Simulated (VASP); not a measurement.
Crystal: AlCo.

```
CELL_PARAMETERS angstrom
2.90390 0.08288 0.05666
0.08288 2.93376 0.06836
0.05666 0.06836 2.63781
ATOMIC_POSITIONS crystal
Al 0.93386 0.98696 0.00640
Co 0.56614 0.51304 0.49360
```

| Quantity | Value |
| --- | --- |
| Program | VASP 6.6.1 |
| Task | relaxation of the atoms |
| Functional | PBE |
| Potentials or basis | VASP PAW PBE potentials, release 64 (Al, Co) |
| Cutoff | 520 eV |
| k mesh | 12 × 12 × 12 |
| Occupations | gaussian, width 0.15 eV |
| Spin | no spin polarisation |

At the start: pressure 21.9 GPa; volume 11.22 Å³/atom.

Task: How do energy, volume and symmetry change on relaxing?

Result: Over 9 steps the energy falls by 299.6 meV/atom; space group P1 (No. 1, to 0.1 Å) before, C2/m (No. 12, to 0.1 Å).

The path:
```
step  energy change (eV)  largest force (eV/Å)  pressure (GPa)
   1              0.0000                3.1673           21.89
   2             -0.5584                0.7069            9.91
   3             -0.5751                0.5517            9.65
   4             -0.5957                0.2064            9.26
   5             -0.5987                0.0987            8.99
   6             -0.5992                0.0145            9.18
   7             -0.5992                0.0105            9.07
   8             -0.5992                0.0105            9.15
   9             -0.5992                0.0024            9.03
```

Final structure:
```
CELL_PARAMETERS angstrom
2.90390 0.08288 0.05666
0.08288 2.93376 0.06836
0.05666 0.06836 2.63781
ATOMIC_POSITIONS crystal
Al 0.99994 0.99997 0.99995
Co 0.50006 0.50003 0.50005
```

Caveat: the run has no spin polarisation.

Timing: the PBE relaxation behind this (2 atoms in its input) took 3.6 min (wall time) on one MPI rank of Intel Xeon 6975P-C (Granite Rapids). The command was `mpirun -np 1 vasp_std > vasp.out`. The host was shared with other jobs.
